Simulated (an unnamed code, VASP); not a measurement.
Al4CoRu3: VASP beside the unnamed code

```xyz
8
Lattice="-2.9732 2.9732 2.9732 2.9732 -2.9732 2.9732 2.9732 2.9732 -2.9732" Properties=species:S:1:pos:R:3 pbc="T T T"
Al    1.4866   -1.4866    1.4866
Al    1.4866    1.4866    1.4866
Al    1.4866    1.4866   -1.4866
Al   -1.4866    1.4866    1.4866
Co    0.0000    0.0000    0.0000
Ru    0.0000    2.9732    0.0000
Ru    0.0000    0.0000    2.9732
Ru    2.9732    0.0000    0.0000
```

Alike in both runs: task single point; functional PBE; k mesh 10 × 10 × 10; occupations gaussian, width 0.1 eV; no spin polarisation.

|  | VASP | unnamed code |
| --- | --- | --- |
| version | VASP 6.6.1 | unnamed code |
| potentials or method | VASP PAW PBE potentials, release 64 (Al, Co, Ru_pv) | scalar-relativistic, plane waves, PAW |
| plane-wave cutoff (eV) | 520 | 420 |
| valence electrons in the cell | 63 | 77 |

```csv
,VASP,unnamed code,unnamed code less VASP
gap on the k mesh at the Fermi level (eV),none,none,-
pressure (GPa),0.0,0.0,0.00
```

A gap of «none» marks a metal or a gap that the smearing closes. VASP's potentials hold 63 valence electrons a cell and the unnamed code's 77, so a difference there can come from the potentials and not from the codes.

How long it took:

|  | VASP | unnamed code |
| --- | --- | --- |
| wall time | not given | 88 s |
| run on | 1 core | 1 thread |
| processor | Intel Xeon Platinum 8259CL (Skylake/Cascade Lake) | Intel Xeon 6975P-C (Granite Rapids) |
| launch command | `mpirun -np 1 vasp_std > vasp.out` | `dft run input.yaml --threads 1 --pin off --max-ram 2560MiB --backend cpu --events-out ev --progress --plain --runs-dir out` |

Each time is that of a single run on a host shared with other jobs, which can slow it. A run may also have computed things that aren't shown. The unnamed code was a development build.
